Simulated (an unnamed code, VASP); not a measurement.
One calculation of Ni, two programs

```
Ni
1.0
     2.44761    0.00000    0.00000
    -1.22381    2.11970    0.00000
     0.00000    0.00000    4.01425
Ni
2
Direct
  0.33333 0.66667 0.25000
  0.66667 0.33333 0.75000
```

Alike in both runs: functional PBEsol; k mesh 14 × 14 × 8; occupations fermi-dirac, width 0.05 eV; collinear spin.

The unnamed code relaxed the structure, and its values are those at the end. VASP's run is a single point on that final structure, the one shown.

|  | VASP | unnamed code |
| --- | --- | --- |
| version | VASP 6.6.1 | unnamed code |
| potentials or method | VASP PAW PBE potentials, release 64 (Ni) | plane waves (420 eV) with PAW, scalar-relativistic |
| plane-wave cutoff (eV) | 520 | 420 |
| valence electrons in the cell | 20 | 36 |

```csv
,VASP,unnamed code,unnamed code less VASP
pressure (GPa),-0.2,0.0,+0.18
net moment per atom (μB),0.60,0.63,+0.035
size of the moment on the site where the two differ most (μB),0.60,0.66,+0.062
```

VASP's potentials were made for PBE, not for PBEsol, and the unnamed code warns of the same on its side. Site moments also hang on the region over which each program counts them. VASP's potentials hold 20 valence electrons a cell and the unnamed code's 36, so a difference there can come from the potentials and not from the codes.
